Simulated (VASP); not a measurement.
Input of a VASP 6.6.1 run:

File INCAR:

```
SYSTEM = NbC
PREC = Accurate
ENCUT = 600
EDIFF = 1E-6
ISMEAR = 0
SIGMA = 0.018000000000000002
LREAL = .FALSE.
LASPH = .TRUE.
NELM = 120
ALGO = Normal
ISIF = 2
LWAVE = .FALSE.
LCHARG = .FALSE.
GGA = PE
NBANDS = 16
GGA_COMPAT = .FALSE.
```

File KPOINTS:

```
Automatic mesh
0
G
  10 10 10
  0 0 0
```

File POSCAR:

```
NbC
1.0
    0.0000000000      2.2345500000      2.2345500000
    2.2345500000      0.0000000000      2.2345500000
    2.2345500000      2.2345500000      0.0000000000
Nb C
1 1
Direct
    0.0000000000      0.0000000000      0.0000000000
    0.5000000000      0.5000000000      0.5000000000
```

Potentials or basis: VASP PAW PBE potentials, release 64 (Nb_sv, C).

The run is started by

```bash
$ cat potpaw_PBE.64/Nb_sv/POTCAR potpaw_PBE.64/C/POTCAR > POTCAR
$ mpirun -np 1 vasp_std > vasp.out
```

(1) Estimate the pressure.

Answers

(1) 2.5 GPa.

The PBE single point behind this (2 atoms in its input) took 36 s of wall time on one MPI rank of Intel Xeon Platinum 8259CL (Skylake/Cascade Lake). The host was shared with other jobs.
